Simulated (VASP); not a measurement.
Input of a VASP 6.6.1 run:

Contents of INCAR:

```
ALGO = Normal ; EDIFF = 1E-7
ENCUT = 520 ; GGA = PE
ISIF = 2 ; ISMEAR = -1
LASPH = T ; LCHARG = T
LELF = T ; LREAL = F
LVHAR = T ; LWAVE = F
NBANDS = 22 ; NELM = 80
PREC = Accurate ; SIGMA = 0.1
```

Contents of KPOINTS:

```
k-points
0
Gamma
  11 11 3
```

POSCAR

```
Na
1.0
    3.7492943413      0.0000000000      0.0000000000
   -1.8746471706      3.2469841458      0.0000000000
    0.0000000000      0.0000000000     12.1797285317
Na
4
Direct
    0.0000000000      0.0000000000      1.0000000000
    0.0000000000      0.0000000000      0.5000000000
    0.3333333333      0.6666666667      0.2500000000
    0.6666666667      0.3333333333      0.7500000000
```

Potentials or basis: VASP PAW PBE potentials, release 64 (Na_pv).

Launch:

```sh
$ cat potpaw_PBE.64/Na_pv/POTCAR > POTCAR
$ mpirun -np 1 vasp_std > vasp.out
```

Task: What does it give for the band gap on the k mesh?

Result: Zero (bands 14 and 15 overlap by 3.40 eV).

Task: Estimate the pressure.

Result: 0.0 GPa.

Stress tensor (GPa, compression positive):
```
-0.05  0.00  0.00
 0.00 -0.05  0.00
 0.00  0.00  0.16
```

Time and hardware: the PBE single point behind this (4 atoms in its input) needed 34 s (wall time) on one MPI rank of Intel Xeon 6975P-C (Granite Rapids). The host was shared with other jobs, which can slow a run.
